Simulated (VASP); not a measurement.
# Si16C15 (a cell with a defect) in VASP: further runs

Si16C15 (a cell with a defect) is run at these levels: PBE; tasks: single point.

Program: VASP 6.6.1. These are calculated values, not measurements. Logs are shortened: lines on timing, memory, paths and dates and some standing lists are left out, and cuts for length are marked.

## (1) The cell of the first run

The cell holds a defect, 31 atoms: a = 6.188 Å, b = 6.188 Å, c = 10.129 Å, α = 90.00°, β = 90.00°, γ = 120.00°.

## (2) Single point, PBE

The input, INCAR:

```
SYSTEM = Si16C15
  ALGO = Normal
  EDIFF = 1E-6
  ENCUT = 520
  GGA = PE
  GGA_COMPAT = .False.
  ISIF = 2
  ISMEAR = -1
  LASPH = .True.
  LCHARG = .False.
  LREAL = Auto
  LWAVE = .False.
  NBANDS = 83
  NELM = 120
  PREC = Accurate
  SIGMA = 0.01
```

The input, KPOINTS:

```
k-points
0
Gamma
  1 1 1
  0 0 0
```

The input, POSCAR:

```
Si16C15
1.0
    6.1879230300      0.0000000600      0.0000000000
   -3.0939615600      5.3588985100      0.0000000000
    0.0000000000      0.0000000000     10.1287833600
Si C
16 15
Direct
    0.3411316684      0.1782758113      0.9498576145
    0.1639179814      0.3318269579      0.4357968616
   -0.0330556341     -0.0313952574      0.6737428137
    0.0029156448      0.0031489680      0.1863621654
    0.3286879211      0.6721575289      0.9438076282
    0.1700112925      0.8346997021      0.4343045797
   -0.0189216781      0.4791585428      0.6900287776
   -0.0004463006      0.5025877977      0.1887367843
    0.8361222807      0.1702032513      0.9363879810
    0.6656341780      0.3349492357      0.4362473599
    0.5242047314     -0.0306395113      0.6767518621
    0.5033170923      0.0069646719      0.1875048495
    0.8161179572      0.6518229342      0.9456631324
    0.6720377928      0.8368898854      0.4365823459
    0.5194197806      0.5581490232      0.6725797915
    0.4948777896      0.5056018443      0.1948838207
    0.7252462450      0.5121246374      0.7783656457
    0.1589478933      0.3324722398      0.2495210836
    0.0050574173      0.0000106365      0.4896282035
    0.0018420966     -0.0011332553     -0.0060796048
    0.3131493291      0.6615411683      0.7533366772
    0.1710902509      0.8361158513      0.2462334232
   -0.0020085588      0.5013366077      0.5010283881
   -0.0015533336      0.5011578396      0.0022848746
    0.8444874808      0.1558990057      0.7490252018
    0.6657686216      0.3403940113      0.2488483474
    0.5034983322      0.0012181551      0.4942791076
    0.5037750659      0.0075784174     -0.0018189746
    0.6723401141      0.8429590430      0.2465299050
    0.4969912071      0.5001802078      0.4902598687
    0.4886684581      0.5071726896      0.0117734772
```

Potentials or basis: VASP PAW PBE potentials, release 64 (Si, C).

Launch:

```console
$ cat potpaw_PBE.64/Si/POTCAR potpaw_PBE.64/C/POTCAR > POTCAR
$ mpirun -np 1 vasp_gam > vasp.out
```

OUTCAR:

```text
SYSTEM = Si16C15
   EDIFF = 1E-6
   ENCUT = 520
   GGA = PE
   ISIF = 2
   ISMEAR = -1
   LASPH = .True.
   LREAL = Auto
   NELM = 120
   PREC = Accurate

 ion  position               nearest neighbor table
   1  0.341  0.178  0.950-  28 1.85  20 1.87  31 1.87  13 2.94  12 3.00   4 3.00  16 3.04   9 3.09
                             5 3.09   5 3.10   9 3.10
   2  0.164  0.332  0.436-  19 1.86  30 1.87  18 1.89  23 1.92  16 3.02  14 3.05  15 3.08   4 3.08
                             8 3.08  10 3.09   6 3.09  10 3.09   6 3.10   3 3.10   7 3.13  14 3.13
   3  0.967  0.969  0.674-  25 1.84  19 1.88  15 2.66  11 2.74  14 2.88   6 3.03   7 3.08   2 3.10
                             7 3.12
   4  0.003  0.003  0.186-  29 1.87  18 1.88  22 1.90  20 1.95   1 3.00  16 3.08   2 3.08  13 3.08
                            12 3.08   8 3.09   6 3.09  14 3.09   9 3.10   8 3.10  12 3.10  16 3.11
   5  0.329  0.672  0.944-  24 1.87  31 1.87  28 1.88  21 1.93   8 3.04  12 3.05   9 3.08  13 3.08
                             1 3.09   1 3.10  16 3.11  13 3.11   9 3.11
   6  0.170  0.835  0.434-  19 1.86  27 1.89  22 1.90  23 1.91   3 3.03   8 3.06  12 3.07  10 3.08
                            14 3.09   4 3.09   2 3.09   2 3.10  14 3.10  10 3.11  11 3.11
   7  0.981  0.479  0.690-  25 1.84  21 1.89  17 1.92  23 1.92   9 3.00  11 3.01  10 3.08   3 3.08
                            15 3.12   3 3.12   2 3.13  15 3.13
   8  1.000  0.503  0.189-  18 1.87  22 1.88  24 1.89  26 1.89  13 3.04   5 3.04  16 3.06   6 3.06
                            12 3.07  10 3.08   2 3.08   4 3.09   4 3.10   9 3.12  12 3.12  16 3.13
   9  0.836  0.170  0.936-  28 1.89  24 1.90  20 1.90  25 1.90   7 3.00  13 3.05   5 3.08   1 3.09
                             4 3.10   1 3.10  12 3.11   5 3.11   8 3.12  11 3.13
  10  0.666  0.335  0.436-  30 1.87  27 1.88  23 1.90  26 1.90  16 3.05  12 3.07   7 3.08   8 3.08
                             6 3.08  14 3.09   2 3.09   2 3.09  14 3.10   6 3.11  15 3.12  11 3.14
  11  0.524  0.969  0.677-  21 1.86  27 1.87  25 1.87  15 2.53   3 2.74  14 2.86   7 3.01   6 3.11
                             9 3.13  10 3.14
  12  0.503  0.007  0.188-  22 1.88  29 1.88  26 1.89  28 1.92   1 3.00   5 3.05   8 3.07  10 3.07
                             6 3.07  16 3.08   4 3.08   4 3.10   9 3.11  14 3.11  16 3.11   8 3.12
  13  0.816  0.652  0.946-  17 1.86  24 1.88  31 1.88  20 1.92   1 2.94   8 3.04   9 3.05  16 3.06
                             5 3.08   4 3.08   5 3.11
  14  0.672  0.837  0.437-  19 1.86  27 1.88  30 1.88  29 1.93  15 2.82  11 2.86   3 2.88  16 3.02
                             2 3.05  10 3.09   6 3.09   4 3.09   6 3.10  10 3.10  12 3.11   2 3.13
  15  0.519  0.558  0.673-  17 1.79  30 1.87  21 1.88  11 2.53   3 2.66  14 2.82   2 3.08  10 3.12
                             7 3.12   7 3.13
  16  0.495  0.506  0.195-  31 1.86  26 1.88  29 1.88  18 1.88   2 3.02  14 3.02   1 3.04  10 3.05
                             8 3.06  13 3.06  12 3.08   4 3.08   5 3.11  12 3.11   4 3.11   8 3.13
  17  0.725  0.512  0.778-  15 1.79  13 1.86   7 1.92
  18  0.159  0.332  0.250-   8 1.87   4 1.88  16 1.88   2 1.89
  19  0.005  0.000  0.490-   6 1.86   2 1.86  14 1.86   3 1.88
  20  0.002  0.999  0.994-   1 1.87   9 1.90  13 1.92   4 1.95
  21  0.313  0.662  0.753-  11 1.86  15 1.88   7 1.89   5 1.93
  22  0.171  0.836  0.246-  12 1.88   8 1.88   4 1.90   6 1.90
  23  0.998  0.501  0.501-  10 1.90   6 1.91   2 1.92   7 1.92
[... 201 lines left out ...]
  Fermi-wavevector in a.u.,A,eV,Ry     =   1.174418  2.219329 18.765950  1.379258
  Thomas-Fermi vector in A             =   2.310816
   LORBIT       =      0    0 simple, 1 ext, 2 COOP (PROOUT), +10 PAW based schemes
   GGA     = PE    functional components
   LHFCALC =     F    Hartree Fock is set to
   AEXX    =    0.0000 exact exchange contribution
   IVDW    =     0    specifies the selected vdW correction
   LEPSILON=     F    determine dielectric tensor
   LRPA    =     F    only Hartree local field effects (RPA)
 non-spin polarized calculation
  energy-cutoff  :      520.00
  volume of cell :      335.88
 maximum number of plane-waves:      4519
 NGX is ok and might be reduce to    48

 number of electron     123.9999999 magnetization

 Free energy of the ion-electron system (eV)
  ---------------------------------------------------
  ext. energy  EPLUGINS =         0.00000000
  ---------------------------------------------------
  free energy    TOTEN  =      -210.75132141 eV

  energy without entropy =     -210.75132141  energy(sigma->0) =     -210.75132141

 E-fermi :   8.7888     XC(G=0): -11.1276

 val. band max:        8.5084777179   @ k =   0.0000   0.0000   0.0000
 cond. band min:       9.8499320282   @ k =   0.0000   0.0000   0.0000
 fundamental gap:      1.3414543102
 Fermi energy:         8.7888483245

 k-point     1 :       0.0000    0.0000    0.0000
  band No.  band energies     occupation
      1      -7.4751      2.00000
      2      -6.4003      2.00000
      3      -6.1581      2.00000
      4      -4.2979      2.00000
      5      -4.1591      2.00000
      6      -4.0896      2.00000
[... 66 lines left out ...]
     73      12.4428      0.00000
     74      12.6600      0.00000
 [bands above 74 left out]

------------------------ aborting loop because EDIFF is reached ----------------------------------------

  FORCE on cell =-STRESS in cart. coord.  units (eV):
  Direction    XX          YY          ZZ          XY          YZ          ZX
  --------------------------------------------------------------------------------------
  -------------------------------------------------------------------------------------
  Total       12.7994917     18.0475774     -0.1205095     -5.8469369     -0.4540758      0.4473498
  in kB       61.0556118     86.0898152     -0.5748496    -27.8908194     -2.1660138      2.1339299
  external PRESSURE =      48.8568591 kB  Pullay stress =       0.0000000 kB

 VOLUME and BASIS-vectors are now :
 -----------------------------------------------------------------------------
  energy-cutoff  :      520.00
  volume of cell :      335.88
      direct lattice vectors                 reciprocal lattice vectors
     6.187923030  0.000000060  0.000000000     0.161605112  0.093302757  0.000000000
    -3.093961560  5.358898510  0.000000000    -0.000000002  0.186605511  0.000000000
     0.000000000  0.000000000 10.128783360     0.000000000  0.000000000  0.098728541

 POSITION                                       TOTAL-FORCE (eV/Angst)
 -----------------------------------------------------------------------------------
      1.55932      0.95536      9.62090        -0.110565     -0.201278      0.107815
     -0.01235      1.77823      4.41409        -0.009674      0.012931      0.045016
      2.98655      5.19065      6.82420        -0.415777     -0.216867      0.006146
      0.00830      0.01688      1.88762        -0.007381     -0.005391      0.056158
     -0.04573      3.60202      9.55962         0.005328     -0.040163     -0.024896
     -1.53051      4.47307      4.39898        -0.025197     -0.000373      0.035091
[... 23 lines left out ...]
      1.52781      2.68042      4.96574        -0.021972     -0.052463     -0.034706
      1.45467      2.71789      0.11925         0.035138     -0.090297     -0.210687
 -----------------------------------------------------------------------------------
    total drift:                               -0.005510     -0.027895     -0.002226

  FREE ENERGIE OF THE ION-ELECTRON SYSTEM (eV)
  ---------------------------------------------------
  free  energy   TOTEN  =      -210.7513214086 eV

  energy  without entropy=     -210.7513214086  energy(sigma->0) =     -210.75132141
```

It took 93 s on 1 thread of Intel Xeon 8481C, shared host; peak memory 0.39 GiB.

What came out:

* Free energy: -210.7513 eV
* Pressure: 4.9 GPa
* Largest force: 1.477 eV/Å
* Band gap on the k mesh: 1.34 eV

Forces on the atoms (eV/Å):
```
Si  -0.111 -0.201  0.108
Si  -0.010  0.013  0.045
Si  -0.416 -0.217  0.006
Si  -0.007 -0.005  0.056
Si   0.005 -0.040 -0.025
Si  -0.025  0.000  0.035
Si  -0.261 -0.096  0.207
Si   0.006  0.000  0.050
Si  -0.002 -0.018  0.072
Si  -0.045 -0.026  0.015
Si   0.248 -0.294 -0.045
Si  -0.016 -0.018  0.023
Si   0.055  0.048  0.028
Si  -0.029 -0.061  0.058
Si   0.070  0.410 -0.139
Si   0.000 -0.051 -0.096
C    0.822  1.041 -0.651
C    0.012  0.020  0.013
C   -0.035  0.003 -0.005
C   -0.041 -0.034  0.173
C   -0.100 -0.163  0.061
C   -0.009 -0.006  0.048
C   -0.066 -0.008  0.103
C   -0.001  0.004  0.068
C   -0.036 -0.024  0.123
C    0.016 -0.017 -0.015
C   -0.017 -0.015 -0.026
C   -0.017 -0.032 -0.009
C   -0.004 -0.070 -0.037
C   -0.022 -0.052 -0.035
C    0.035 -0.090 -0.211
```

Caveat: the k points lie up to 1.17 Å⁻¹ apart, too coarse for converged energies, forces and pressures.

## (3) Single point, PBE

The input, INCAR:

```
ALGO = Normal ; EDIFF = 1E-6
ENCUT = 520 ; GGA = PE
GGA_COMPAT = F ; ISIF = 2
ISMEAR = -1 ; LASPH = T
LCHARG = T ; LELF = T
LREAL = Auto ; LVHAR = T
LWAVE = F ; NBANDS = 83
NELM = 120 ; PREC = Accurate
SIGMA = 0.01
```

The input, KPOINTS:

```
k-points
0
Gamma
  1 1 1
```

The input, POSCAR:

```
Si16C15
1.0
    6.1879230300      0.0000000600      0.0000000000
   -3.0939615600      5.3588985100      0.0000000000
    0.0000000000      0.0000000000     10.1287833600
Si C
16 15
Direct
    0.3477403992      0.1834042905      0.9458419298
    0.1625464217      0.3272948698      0.4368034978
    0.0304220627      0.0318528141      0.6739234869
   -0.0037006169     -0.0035020256      0.1865447145
    0.3273288717      0.6707626527      0.9440269043
    0.1647275983      0.8293667032      0.4344849567
    0.0301432150      0.4750821449      0.6769467523
   -0.0074647163      0.4961056821      0.1877086253
    0.8292929043      0.1633309436      0.9365418987
    0.6645074881      0.3337288357      0.4364412628
    0.5202864493      0.0184554659      0.6902426236
    0.4968967875     -0.0001276437      0.1888971194
    0.8211461701      0.6582080150      0.9500564538
    0.6675799559      0.8354526498      0.4359762513
    0.4417632251      0.4803207168      0.6728226637
    0.4938552454      0.5045260636      0.1951032942
    0.4885642989      0.2751819181      0.7787617446
    0.1564965959      0.3270382873      0.2467360502
   -0.0006508935     -0.0057565934      0.4897872552
    0.0006101350     -0.0024161682     -0.0059592547
    0.3378676449      0.6862703171      0.7535508194
    0.1633561019      0.8283493300      0.2464000770
   -0.0017291308      0.4958604824      0.4944809087
   -0.0080567106      0.4956757430     -0.0016325751
    0.8435641730      0.1548523354      0.7491855369
    0.6591085442      0.3336534471      0.2490406706
    0.4980704177      0.0013954304      0.5012076791
    0.4983378238      0.0010074776      0.0024612038
    0.6669626492      0.8404589024      0.2497093590
    0.4992969439      0.5023773010      0.4904541665
    0.4922896566      0.5107870517      0.0120348117
```

Potentials or basis: VASP PAW PBE potentials, release 64 (Si, C).

Launch:

```console
$ cat potpaw_PBE.64/Si/POTCAR potpaw_PBE.64/C/POTCAR > POTCAR
$ mpirun -np 1 vasp_gam > vasp.out
```

OUTCAR:

```text
EDIFF = 1E-6
   ENCUT = 520
   GGA = PE
   ISIF = 2
   ISMEAR = -1
   LASPH = T
   LREAL = Auto
   NELM = 120
   PREC = Accurate

 ion  position               nearest neighbor table
   1  0.348  0.183  0.946-  17 1.86  28 1.88  31 1.88  20 1.92  13 2.93  12 3.04   9 3.05  16 3.06
                             5 3.08   4 3.08   5 3.11
   2  0.163  0.327  0.437-  19 1.86  23 1.88  30 1.89  18 1.93  15 2.82   7 2.86   3 2.88  16 3.03
                            14 3.05  10 3.09   6 3.09   4 3.09   6 3.10  10 3.10   8 3.11  14 3.13
   3  0.030  0.032  0.674-  25 1.84  19 1.88  15 2.67   7 2.74   2 2.88   6 3.03  11 3.08  14 3.10
                            11 3.12
   4  0.996  0.996  0.187-  18 1.87  29 1.88  22 1.90  20 1.95  13 3.00  16 3.08  14 3.08   1 3.08
                             8 3.08  12 3.09   6 3.09   2 3.09   9 3.10  12 3.10   8 3.10  16 3.11
   5  0.327  0.671  0.944-  28 1.87  31 1.87  24 1.88  21 1.93  12 3.04   8 3.05   9 3.08   1 3.08
                            13 3.09  13 3.10  16 3.11   1 3.11   9 3.11
   6  0.165  0.829  0.434-  19 1.86  23 1.89  22 1.91  27 1.91   3 3.03  12 3.06   8 3.07  10 3.08
                             2 3.09   4 3.09  14 3.09  14 3.10   2 3.10  10 3.11   7 3.12
   7  0.030  0.475  0.677-  21 1.86  23 1.87  25 1.87  15 2.53   3 2.74   2 2.86  11 3.01   6 3.12
                             9 3.13  10 3.14
   8  0.993  0.496  0.188-  22 1.88  18 1.88  26 1.89  24 1.92  13 3.00   5 3.05  12 3.07  10 3.07
[... 335 lines left out ...]

------------------------ aborting loop because EDIFF is reached ----------------------------------------

  FORCE on cell =-STRESS in cart. coord.  units (eV):
  Direction    XX          YY          ZZ          XY          YZ          ZX
  --------------------------------------------------------------------------------------
  -------------------------------------------------------------------------------------
  Total       21.8189728      8.9651767     -0.1061274     -0.6819256     -0.1519359      0.6317981
  in kB      104.0799710     42.7653188     -0.5062444     -3.2528938     -0.7247584      3.0137773
  external PRESSURE =      48.7796818 kB  Pullay stress =       0.0000000 kB

 VOLUME and BASIS-vectors are now :
 -----------------------------------------------------------------------------
  energy-cutoff  :      520.00
  volume of cell :      335.88
      direct lattice vectors                 reciprocal lattice vectors
     6.187923030  0.000000060  0.000000000     0.161605112  0.093302757  0.000000000
    -3.093961560  5.358898510  0.000000000    -0.000000002  0.186605511  0.000000000
     0.000000000  0.000000000 10.128783360     0.000000000  0.000000000  0.098728541

 POSITION                                       TOTAL-FORCE (eV/Angst)
 -----------------------------------------------------------------------------------
      1.58434      0.98284      9.58023        -0.014017     -0.068749      0.022486
     -0.00681      1.75394      4.42429         0.039837      0.054457      0.052580
      0.08970      0.17070      6.82603        -0.014664      0.470479      0.004177
      3.08190      5.34013      1.88947         0.000838      0.007461      0.056386
     -0.04983      3.59455      9.56184         0.036397      0.015776     -0.024376
     -1.54671      4.44449      4.40080        -0.011031      0.022412      0.035138
[... 23 lines left out ...]
      1.53528      2.69219      4.96770         0.029541      0.048787     -0.039339
      1.46590      2.73726      0.12190         0.096116      0.015161     -0.210533
 -----------------------------------------------------------------------------------
    total drift:                                0.021709      0.006696      0.001439

  FREE ENERGIE OF THE ION-ELECTRON SYSTEM (eV)
  ---------------------------------------------------
  free  energy   TOTEN  =      -210.7383037418 eV

  energy  without entropy=     -210.7383037418  energy(sigma->0) =     -210.73830374
```

OSZICAR:

```text
N       E                     dE             d eps       ncg     rms          rms(c)
DAV:   1     0.858504516775E+03    0.85850E+03   -0.64399E+04   166   0.143E+03
DAV:   2    -0.128118888074E+03   -0.98662E+03   -0.91407E+03   244   0.277E+02
DAV:   3    -0.241313886514E+03   -0.11319E+03   -0.11122E+03   204   0.907E+01
DAV:   4    -0.244966268847E+03   -0.36524E+01   -0.36333E+01   212   0.178E+01
DAV:   5    -0.245051023972E+03   -0.84755E-01   -0.84484E-01   196   0.290E+00    0.361E+01
DAV:   6    -0.211666895056E+03    0.33384E+02   -0.11075E+02   180   0.258E+01    0.158E+01
DAV:   7    -0.210840484202E+03    0.82641E+00   -0.10397E+01   212   0.858E+00    0.720E+00
DAV:   8    -0.210733810357E+03    0.10667E+00   -0.81068E-01   196   0.282E+00    0.270E+00
DAV:   9    -0.210735083059E+03   -0.12727E-02   -0.10426E-01   204   0.113E+00    0.524E-01
DAV:  10    -0.210736727555E+03   -0.16445E-02   -0.16052E-02   204   0.414E-01    0.303E-01
DAV:  11    -0.210738021585E+03   -0.12940E-02   -0.32331E-03   196   0.195E-01    0.132E-01
DAV:  12    -0.210738250093E+03   -0.22851E-03   -0.44010E-04   188   0.745E-02    0.537E-02
DAV:  13    -0.210738300497E+03   -0.50403E-04   -0.15782E-04   212   0.440E-02    0.184E-02
DAV:  14    -0.210738301565E+03   -0.10680E-05   -0.17270E-05   212   0.148E-02    0.816E-03
DAV:  15    -0.210738303154E+03   -0.15895E-05   -0.40617E-06   172   0.662E-03    0.306E-03
DAV:  16    -0.210738303742E+03   -0.58742E-06   -0.27908E-07   116   0.191E-03
   1 F= -.21073830E+03 E0= -.21073830E+03  d E =-.294650E-12
```

Run time: 69 s. Hardware: 1 thread of Intel Xeon 8481C, shared host; peak memory 0.4 GiB.

Results:

* Free energy: -210.7383 eV
* Pressure: 4.9 GPa
* Largest force: 1.471 eV/Å
* Band gap on the k mesh: 1.34 eV

Forces in eV/Å, atoms in the order of the input:
```
Si  -0.014 -0.069  0.022
Si   0.040  0.054  0.053
Si  -0.015  0.470  0.004
Si   0.001  0.007  0.056
Si   0.036  0.016 -0.024
Si  -0.011  0.022  0.035
Si   0.384 -0.062 -0.051
Si   0.003  0.021  0.023
Si   0.012  0.010  0.073
Si   0.001  0.052  0.014
Si  -0.050  0.285  0.210
Si   0.002 -0.006  0.051
Si   0.118  0.194  0.108
Si  -0.018  0.003  0.044
Si  -0.330 -0.278 -0.138
Si   0.043  0.026 -0.094
C   -0.481 -1.236 -0.638
C    0.056  0.037 -0.037
C   -0.020  0.032 -0.004
C    0.007  0.049  0.173
C    0.090  0.174  0.058
C    0.002  0.012  0.049
C    0.006  0.019 -0.025
C    0.017  0.029 -0.009
C    0.008  0.036  0.128
C    0.021 -0.004 -0.013
C   -0.023  0.063  0.104
C   -0.004 -0.003  0.066
C   -0.009 -0.019  0.012
C    0.030  0.049 -0.039
C    0.096  0.015 -0.211
```

Caveat: the k points lie up to 1.17 Å⁻¹ apart, too coarse for converged energies, forces and pressures.
